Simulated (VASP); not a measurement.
# Si4C3 (P-43m) in VASP: notebook

Si4C3 is run at these levels: PBE; tasks: single point, relaxation of cell and atoms.

Everything below comes from runs of VASP 6.6.1. Logs are shortened: lines on timing, memory, paths and dates and some standing lists are left out, and cuts for length are marked.

**1. The cell of the first run**

Symmetry: P-43m, No. 215, cubic system. The conventional cell has a = 4.363 Å, b = 4.363 Å, c = 4.363 Å, α = 90.00°, β = 90.00°, γ = 90.00°. Si (site symmetry 3m) has 3 C at 1.89 Å within 2.5 Å. Within 2.5 Å of C (site symmetry -42m) lie 4 Si at 1.89 Å.

The cell was generated, and may not be a known phase.

**2. Single point, PBE**

The input, INCAR:

```
ALGO     = Normal         # electronic algorithm
EDIFF    = 1E-7           # SCF threshold, eV
ENCUT    = 520            # plane-wave cutoff, eV
GGA      = PE             # functional
ISIF     = 2              # what is computed and relaxed
ISMEAR   = 0              # smearing method
LASPH    = T              # aspherical terms in the spheres
LCHARG   = T              # write CHGCAR
LELF     = T              # ELF
LREAL    = F              # projectors in reciprocal space
LVHAR    = T            
LWAVE    = F              # write WAVECAR
NBANDS   = 23             # bands
NELM     = 60             # most SCF steps
PREC     = Accurate       # precision mode
SIGMA    = 0.2            # smearing width, eV
```

The input, KPOINTS:

```
k-points
0
Gamma
  4 4 4
```

The input, POSCAR:

```
Si4C3
1.0
    4.3629323357      0.0000000000      0.0000000000
    0.0000000000      4.3629323357      0.0000000000
    0.0000000000      0.0000000000      4.3629323357
Si C
4 3
Direct
    0.2508156499      0.7491843501      0.2508156499
    0.7491843501      0.2508156499      0.2508156499
    0.2508156499      0.2508156499      0.7491843501
    0.7491843501      0.7491843501      0.7491843501
    0.0000000000      0.0000000000      0.5000000000
    0.5000000000      0.0000000000      0.0000000000
    0.0000000000      0.5000000000      0.0000000000
```

Potentials or basis: VASP PAW PBE potentials, release 64 (Si, C).

Run with:

```console
> cat potpaw_PBE.64/Si/POTCAR potpaw_PBE.64/C/POTCAR > POTCAR
> mpirun -np 1 vasp_std > vasp.out
```

OUTCAR:

```text
EDIFF = 1E-7
   ENCUT = 520
   GGA = PE
   ISIF = 2
   ISMEAR = 0
   LASPH = T
   LREAL = F
   NELM = 60
   PREC = Accurate

 ion  position               nearest neighbor table
   1  0.251  0.749  0.251-   5 1.89   6 1.89   7 1.89   2 3.07   3 3.07   4 3.07   2 3.09   3 3.09
                             3 3.09   4 3.09   2 3.09   4 3.09   3 3.10   2 3.10   4 3.10
   2  0.749  0.251  0.251-   5 1.89   6 1.89   7 1.89   1 3.07   3 3.07   4 3.07   1 3.09   3 3.09
                             3 3.09   4 3.09   1 3.09   4 3.09   3 3.10   1 3.10   4 3.10
   3  0.251  0.251  0.749-   5 1.89   6 1.89   7 1.89   1 3.07   2 3.07   4 3.07   1 3.09   2 3.09
                             1 3.09   4 3.09   2 3.09   4 3.09   1 3.10   2 3.10   4 3.10
   4  0.749  0.749  0.749-   5 1.89   6 1.89   7 1.89   1 3.07   2 3.07   3 3.07   1 3.09   3 3.09
                             2 3.09   3 3.09   1 3.09   2 3.09   1 3.10   2 3.10   3 3.10
   5  0.000  0.000  0.500-   1 1.89   2 1.89   3 1.89   4 1.89
   6  0.500  0.000  0.000-   1 1.89   2 1.89   3 1.89   4 1.89
   7  0.000  0.500  0.000-   1 1.89   2 1.89   3 1.89   4 1.89

  LATTYP: Found a simple cubic cell.
 ALAT       =     4.3629323357

  Lattice vectors:

 A1 = (   4.3629323357,   0.0000000000,   0.0000000000)
 A2 = (   0.0000000000,   4.3629323357,   0.0000000000)
 A3 = (   0.0000000000,   0.0000000000,   4.3629323357)

Analysis of symmetry for initial positions (statically):
=====================================================================
 Subroutine PRICEL returns:
 Original cell was already a primitive cell.

 Routine SETGRP: Setting up the symmetry group for a
 simple cubic supercell.

 Subroutine GETGRP returns: Found 24 space group operations
 (whereof 24 operations were pure point group operations)
 out of a pool of 48 trial point group operations.

The static configuration has the point symmetry T_d .

Analysis of symmetry for dynamics (positions and initial velocities):
=====================================================================
 Subroutine PRICEL returns:
 Original cell was already a primitive cell.

 Routine SETGRP: Setting up the symmetry group for a
 simple cubic supercell.

 Subroutine GETGRP returns: Found 24 space group operations
 (whereof 24 operations were pure point group operations)
 out of a pool of 48 trial point group operations.

The dynamic configuration has the point symmetry T_d .

 Subroutine INISYM returns: Found 24 space group operations
 (whereof 24 operations are pure point group operations),
 and found     1 'primitive' translations

----------------------------------------------------------------------------------------

                                     Primitive cell

  volume of cell :      83.0492

  direct lattice vectors                    reciprocal lattice vectors
     4.362932336  0.000000000  0.000000000     0.229203646  0.000000000  0.000000000
     0.000000000  4.362932336  0.000000000     0.000000000  0.229203646  0.000000000
     0.000000000  0.000000000  4.362932336     0.000000000  0.000000000  0.229203646

  length of vectors
     4.362932336  4.362932336  4.362932336     0.229203646  0.229203646  0.229203646

  position of ions in fractional coordinates (direct lattice)
     0.250815650  0.749184350  0.250815650
     0.749184350  0.250815650  0.250815650
     0.250815650  0.250815650  0.749184350
     0.749184350  0.749184350  0.749184350
     0.000000000  0.000000000  0.500000000
     0.500000000  0.000000000  0.000000000
     0.000000000  0.500000000  0.000000000

  ion indices of the primitive-cell ions
   primitive index   ion index
                 1           1
                 2           2
                 3           3
                 4           4
                 5           5
                 6           6
                 7           7

----------------------------------------------------------------------------------------

 KPOINTS: k-points

Automatic generation of k-mesh.
 Grid dimensions read from file:
 generate k-points for:    4    4    4

 Generating k-lattice:

  Cartesian coordinates                     Fractional coordinates (reciprocal lattice)
     0.057300912  0.000000000  0.000000000     0.250000000  0.000000000  0.000000000
     0.000000000  0.057300912  0.000000000     0.000000000  0.250000000  0.000000000
     0.000000000  0.000000000  0.057300912     0.000000000  0.000000000  0.250000000

  Length of vectors
     0.057300912  0.057300912  0.057300912

  Shift w.r.t. Gamma in fractional coordinates (k-lattice)
     0.000000000  0.000000000  0.000000000

 Subroutine IBZKPT returns following result:
 ===========================================

 Found     10 irreducible k-points:

 Following reciprocal coordinates:
            Coordinates               Weight
  0.000000  0.000000  0.000000      1.000000
  0.250000  0.000000  0.000000      6.000000
  0.500000  0.000000  0.000000      3.000000
  0.250000  0.250000  0.000000     12.000000
  0.500000  0.250000  0.000000     12.000000
  0.500000  0.500000  0.000000      3.000000
  0.250000  0.250000  0.250000      8.000000
  0.500000  0.250000  0.250000     12.000000
  0.500000  0.500000  0.250000      6.000000
  0.500000  0.500000  0.500000      1.000000
   k-points           NKPTS =     10   k-points in BZ     NKDIM =     10   number of bands    NBANDS=     23
   number of dos      NEDOS =    301   number of ions     NIONS =      7
   total plane-waves  NPLWV =  32768
   dimension x,y,z NGX =    32 NGY =   32 NGZ =   32
   dimension x,y,z NGXF=    64 NGYF=   64 NGZF=   64
   ions per type =               4   3
   NGX,Y,Z   is equivalent  to a cutoff of  12.19, 12.19, 12.19 a.u.
   NGXF,Y,Z  is equivalent  to a cutoff of  24.39, 24.39, 24.39 a.u.
 SYSTEM =  unknown system
   PREC   = accura    normal or accurate (medium, high low for compatibility)
   ISTART =      0    job   : 0-new  1-cont  2-samecut
   ICHARG =      2    charge: 1-file 2-atom 10-const
   ISPIN  =      1    spin polarized calculation?
   LNONCOLLINEAR =      F non collinear calculations
   LSORBIT =      F    spin-orbit coupling
   LASPH  =      T    aspherical Exc in radial PAW
   ENCUT  =  520.0 eV  38.22 Ry    6.18 a.u.   8.11  8.11  8.11*2*pi/ulx,y,z
   NELM   =     60;   NELMIN=  2; NELMDL= -5     # of ELM steps
   EDIFF  = 0.1E-06   stopping-criterion for ELM
   LREAL  =      F    real-space projection
   EDIFFG = 0.1E-05   stopping-criterion for IOM
   NSW    =      0    number of steps for IOM
   IBRION =     -1    ionic relax: 0-MD 1-quasi-New 2-CG
   NFREE  =      0    steps in history (QN), initial steepest desc. (CG)
   ISIF   =      2    stress and relaxation
   ISYM   =      2    0-nonsym 1-usesym 2-fastsym
   POTIM  = 0.5000    time-step for ionic-motion
   TEBEG  =    0.0;   TEEND  =   0.0 temperature during run
   PSTRESS=    0.0 pullay stress
   NELECT =      28.0000    total number of electrons
   NUPDOWN=      -1.0000    fix difference up-down
   EMIN   =  10.00;   EMAX   =-10.00  energy-range for DOS
   EFERMI =   0.00;   METHOD = LEGACY
   ISMEAR =     0;   SIGMA  =   0.20  broadening in eV -4-tet -1-fermi 0-gaus
   EFERMI_NEDOS =   21; number of points for ismear=-14 and -15
   IALGO  =     38    algorithm
   IMIX   =      4    mixing-type and parameters
     AMIX     =   0.40;   BMIX     =  1.00
     AMIX_MAG =   1.60;   BMIX_MAG =  1.00
  volume/ion in A,a.u.               =      11.86        80.06
  Fermi-wavevector in a.u.,A,eV,Ry     =   1.139416  2.153184 17.664024  1.298269
  Thomas-Fermi vector in A             =   2.276120
   LORBIT       =      0    0 simple, 1 ext, 2 COOP (PROOUT), +10 PAW based schemes
   GGA     = PE    functional components
   LHFCALC =     F    Hartree Fock is set to
   AEXX    =    0.0000 exact exchange contribution
   IVDW    =     0    specifies the selected vdW correction
   LEPSILON=     F    determine dielectric tensor
   LRPA    =     F    only Hartree local field effects (RPA)
 non-spin polarized calculation
 Gauss-broadening in eV      SIGMA  =   0.20
  energy-cutoff  :      520.00
  volume of cell :       83.05
 maximum number of plane-waves:      2272
   NGX = 17   NGY = 17   NGZ = 17

 number of electron      28.0000005 magnetization

 Free energy of the ion-electron system (eV)
  ---------------------------------------------------
  ext. energy  EPLUGINS =         0.00000000
  ---------------------------------------------------
  free energy    TOTEN  =       -47.49440314 eV

  energy without entropy =      -47.45433195  energy(sigma->0) =      -47.47436754

 E-fermi :   8.9730     XC(G=0): -10.9933

 val. band max:        8.9007926200   @ k =   0.5000   0.2500   0.0000
 cond. band min:       9.2690277003   @ k =   0.2500   0.2500   0.0000
 fundamental gap:      0.3682350804
 Fermi energy:         8.9729610371

 k-point     1 :       0.0000    0.0000    0.0000
  band No.  band energies     occupation
      1      -7.5893      2.00000
      2      -3.2367      2.00000
      3      -3.2367      2.00000
      4      -0.0099      2.00000
      5      -0.0099      2.00000
      6      -0.0099      2.00000
[... 15 lines left out ...]
     22      12.4578      0.00000
     23      14.9912      0.00000

 k-point     2 :       0.2500    0.0000    0.0000
  band No.  band energies     occupation
      1      -7.2217      2.00000
      2      -4.3145      2.00000
      3      -3.1361      2.00000
      4       0.2629      2.00000
      5       0.2629      2.00000
      6       0.5590      2.00000
[... 15 lines left out ...]
     22      13.9741      0.00000
     23      14.0123      0.00000

 k-point     3 :       0.5000    0.0000    0.0000
  band No.  band energies     occupation
      1      -6.4765      2.00000
      2      -5.5673      2.00000
      3      -3.0264      2.00000
      4       0.6471      2.00000
      5       0.6471      2.00000
      6       1.1859      2.00000
[... 15 lines left out ...]
     22      16.1279      0.00000
     23      16.9174      0.00000

 k-point     4 :       0.2500    0.2500    0.0000
  band No.  band energies     occupation
      1      -6.8609      2.00000
      2      -4.3735      2.00000
      3      -3.7733      2.00000
      4      -0.3581      2.00000
      5       0.4715      2.00000
      6       1.7049      2.00000
[... 15 lines left out ...]
     22      15.3227      0.00000
     23      15.6424      0.00000

 k-point     5 :       0.5000    0.2500    0.0000
  band No.  band energies     occupation
      1      -6.1177      2.00000
      2      -5.3406      2.00000
      3      -3.7616      2.00000
      4      -0.5847      2.00000
      5       0.8106      2.00000
      6       1.5525      2.00000
[... 15 lines left out ...]
     22      15.7674      0.00000
     23      15.7858      0.00000

 k-point     6 :       0.5000    0.5000    0.0000
  band No.  band energies     occupation
      1      -5.1609      2.00000
      2      -5.0526      2.00000
      3      -5.0526      2.00000
      4      -1.5028      2.00000
      5       1.3687      2.00000
      6       2.0670      2.00000
[... 15 lines left out ...]
     22      16.2879      0.00000
     23      16.3092      0.00000

 k-point     7 :       0.2500    0.2500    0.2500
  band No.  band energies     occupation
      1      -6.5107      2.00000
      2      -4.2061      2.00000
      3      -4.2061      2.00000
      4      -1.0181      2.00000
      5       0.8718      2.00000
      6       0.8718      2.00000
[... 15 lines left out ...]
     22      15.2679      0.00000
     23      16.2011      0.00000

 k-point     8 :       0.5000    0.2500    0.2500
  band No.  band energies     occupation
      1      -5.7839      2.00000
      2      -5.1288      2.00000
      3      -4.0089      2.00000
      4      -0.8165      2.00000
      5       0.1681      2.00000
      6       0.2113      2.00000
[... 15 lines left out ...]
     22      14.8061      0.00000
     23      15.6123      0.00000

 k-point     9 :       0.5000    0.5000    0.2500
  band No.  band energies     occupation
      1      -4.9331      2.00000
      2      -4.8652      2.00000
      3      -4.8652      2.00000
      4      -1.3057      2.00000
      5      -0.1310      2.00000
      6       0.3860      2.00000
[... 15 lines left out ...]
     22      14.8759      0.00000
     23      14.8759      0.00000

 k-point    10 :       0.5000    0.5000    0.5000
  band No.  band energies     occupation
      1      -4.6391      2.00000
      2      -4.6391      2.00000
      3      -4.6391      2.00000
      4      -1.4859      2.00000
      5      -0.5192      2.00000
      6      -0.5192      2.00000
[... 15 lines left out ...]
     22      14.5307      0.00000
     23      15.1357      0.00000

------------------------ aborting loop because EDIFF is reached ----------------------------------------

  FORCE on cell =-STRESS in cart. coord.  units (eV):
  Direction    XX          YY          ZZ          XY          YZ          ZX
  --------------------------------------------------------------------------------------
  -------------------------------------------------------------------------------------
  Total       -0.1237413     -0.1237413     -0.1237413      0.0000000      0.0000000      0.0000000
  in kB       -2.3872062     -2.3872062     -2.3872062      0.0000000      0.0000000      0.0000000
  external PRESSURE =      -2.3872062 kB  Pullay stress =       0.0000000 kB

 VOLUME and BASIS-vectors are now :
 -----------------------------------------------------------------------------
  energy-cutoff  :      520.00
  volume of cell :       83.05
      direct lattice vectors                 reciprocal lattice vectors
     4.362932336  0.000000000  0.000000000     0.229203646  0.000000000  0.000000000
     0.000000000  4.362932336  0.000000000     0.000000000  0.229203646  0.000000000
     0.000000000  0.000000000  4.362932336     0.000000000  0.000000000  0.229203646

 POSITION                                       TOTAL-FORCE (eV/Angst)
 -----------------------------------------------------------------------------------
      1.09429      3.26864      1.09429        -0.008255      0.008255     -0.008255
      3.26864      1.09429      1.09429         0.008255     -0.008255     -0.008255
      1.09429      1.09429      3.26864        -0.008255     -0.008255      0.008255
      3.26864      3.26864      3.26864         0.008255      0.008255      0.008255
      0.00000      0.00000      2.18147         0.000000      0.000000      0.000000
      2.18147      0.00000      0.00000         0.000000      0.000000      0.000000
      0.00000      2.18147      0.00000         0.000000     -0.000000      0.000000
 -----------------------------------------------------------------------------------
    total drift:                               -0.000000     -0.000000      0.000000

  FREE ENERGIE OF THE ION-ELECTRON SYSTEM (eV)
  ---------------------------------------------------
  free  energy   TOTEN  =       -47.4944031371 eV

  energy  without entropy=      -47.4543319493  energy(sigma->0) =      -47.47436754
```

It took 17 s on 1 thread of Intel Xeon Platinum 8259CL at 2.50GHz (Skylake/Cascade Lake), shared host; peak memory 0.17 GiB.

What came out:

```yaml
Free_energy: -47.4944 eV
Pressure: -0.2 GPa
Largest_force: 0.014 eV/Å
Band_gap_on_the_k_mesh: zero (bands 14 and 15 overlap by 2.47 eV)
```

Forces on the atoms (eV/Å):
```
Si  -0.008  0.008 -0.008
Si   0.008 -0.008 -0.008
Si  -0.008 -0.008  0.008
Si   0.008  0.008  0.008
C    0.000  0.000  0.000
C    0.000  0.000  0.000
C    0.000  0.000  0.000
```

Caveat: the k points lie up to 0.36 Å⁻¹ apart, too coarse for converged energies and pressures of a metal.

**3. Single point, PBE**

This run uses another cell than the first one, of 11.82 Å³/atom.

The input, INCAR:

```
PREC = Accurate
ENCUT = 520
EDIFF = 1E-6
ISMEAR = 0
SIGMA = 0.1
LREAL = F
LASPH = T
NELM = 100
ALGO = Normal
ISIF = 2
LWAVE = F
LCHARG = F
GGA = PE
NBANDS = 23
```

The input, KPOINTS:

```
Automatic mesh
0
Gamma
  8 8 8
```

The input, POSCAR:

```
Si4C3
1.0
    4.3572489733      0.0000000000      0.0000000000
    0.0000000000      4.3572489733      0.0000000000
    0.0000000000      0.0000000000      4.3572489733
Si C
4 3
Direct
    0.2519338570      0.7480661430      0.2519338570
    0.7480661430      0.2519338570      0.2519338570
    0.2519338570      0.2519338570      0.7480661430
    0.7480661430      0.7480661430      0.7480661430
    0.0000000000      0.0000000000      0.5000000000
    0.5000000000      0.0000000000      0.0000000000
    0.0000000000      0.5000000000      0.0000000000
```

Potentials or basis: VASP PAW PBE potentials, release 64 (Si, C).

Run with:

```console
> cat potpaw_PBE.64/Si/POTCAR potpaw_PBE.64/C/POTCAR > POTCAR
> mpirun -np 1 vasp_std > vasp.out
```

Wall time 42 s (1 thread of Intel Xeon Platinum 8259CL at 2.50GHz (Skylake/Cascade Lake), shared host); peak memory 0.2 GiB.

It converged, with:

```yaml
Free_energy: -47.5428 eV
Pressure: 0.0 GPa
Largest_force: 0.017 eV/Å
Band_gap_on_the_k_mesh: zero (bands 14 and 15 overlap by 2.51 eV)
```

Forces on the atoms (eV/Å):
```
Si  -0.010  0.010 -0.010
Si   0.010 -0.010 -0.010
Si  -0.010 -0.010  0.010
Si   0.010  0.010  0.010
C    0.000  0.000  0.000
C    0.000  0.000  0.000
C    0.000  0.000  0.000
```

Levels at points of the mesh, in eV from the Fermi level:
```
           k point  band 11  band 12  band 13  band 14  band 15  band 16  band 17  band 18
(0.00, 0.00, 0.00)    -3.45    -3.45    -3.45    -0.17    -0.17     1.15     2.03     2.03
(0.50, 0.00, 0.00)    -3.73    -3.73    -2.31    -2.01     0.54     0.54     2.58     3.03
(0.50, 0.50, 0.00)    -3.45    -3.05    -2.97    -1.74     0.87     0.87     4.29     4.29
(0.50, 0.50, 0.50)    -2.95    -2.85    -2.85     2.34     2.34     2.34     3.89     3.89
```

(Part 1 of 2 ends here.)

The gap in the log of VASP goes by the Fermi energy; the results here count the filled bands.